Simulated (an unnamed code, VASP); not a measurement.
## In3Sb: VASP beside the unnamed code

Contents of INCAR:

```
SYSTEM = In3Sb
  PREC = Accurate
  ENCUT = 520
  EDIFF = 1E-6
  ISMEAR = 0
  SIGMA = 0.2
  LREAL = .FALSE.
  LASPH = .TRUE.
  NELM = 60
  ALGO = Fast
  ISIF = 2
  LWAVE = .FALSE.
  LCHARG = .FALSE.
  GGA = PS
  NBANDS = 30
```

Contents of KPOINTS:

```
Automatic mesh
0
G
  10 10 10
  0 0 0
```

File POSCAR:

```
In3Sb
1.0
    4.8369620000      0.0000000000      0.0000000000
    0.0000000000      4.8369620000      0.0000000000
    0.0000000000      0.0000000000      4.8369620000
In Sb
3 1
Direct
    0.5000000000      0.5000000000      0.0000000000
    0.5000000000      0.0000000000      0.5000000000
    0.0000000000      0.5000000000      0.5000000000
    0.0000000000      0.0000000000      0.0000000000
```

Input for the unnamed code:

```yaml
crystal:
  lattice:
    - [4.836962, 0.0, 0.0]
    - [0.0, 4.836962, 0.0]
    - [0.0, 0.0, 4.836962]
  atoms:
    - { symbol: In, position: [0.5, 0.5, 0.0] }
    - { symbol: In, position: [0.5, 0.0, 0.5] }
    - { symbol: In, position: [0.0, 0.5, 0.5] }
    - { symbol: Sb, position: [0.0, 0.0, 0.0] }
basis:
  ecutwfc: 420
kpoints:
  mp_grid: { grid: [10, 10, 10] }
hamiltonian:
  xc: pbesol
scf:
  occupations: { method: gaussian, width: 0.2 }
output:
  forces: true
  stress: true
  eigenvalues: true
```

Alike in both runs: task single point; functional PBEsol; k mesh 10 × 10 × 10; occupations gaussian, width 0.2 eV; no spin polarisation.

```csv
,VASP,unnamed code
version,VASP 6.6.1,unnamed code
potentials or method,"VASP PAW PBE potentials, release 64 (In_d, Sb)","scalar-relativistic, plane waves, PAW"
plane-wave cutoff (eV),520,420
valence electrons in the cell,44,54
```

```tsv
	VASP	unnamed code	unnamed code less VASP
gap on the k mesh at the Fermi level (eV)	none	none	-
pressure (GPa)	-2.7	-2.7	+0.03
```

VASP's potentials were made for PBE, not for PBEsol. A gap of «none» marks a metal or a gap that the smearing closes. VASP's potentials hold 44 valence electrons a cell and the unnamed code's 54, so a difference there can come from the potentials and not from the codes.

Neither program's run includes spin-orbit coupling.

Time and hardware:

- unnamed code: 10 s of wall time on 1 thread of an Intel Xeon at 2.7 GHz, started by `dft run input.yaml --threads 1 --pin off --max-ram 2560MiB --backend cpu --events-out ev --progress --plain --runs-dir out`.

Each time is that of a single run on a host shared with other jobs, which can slow it. A time includes anything else that the run computed. The unnamed code was a development build.
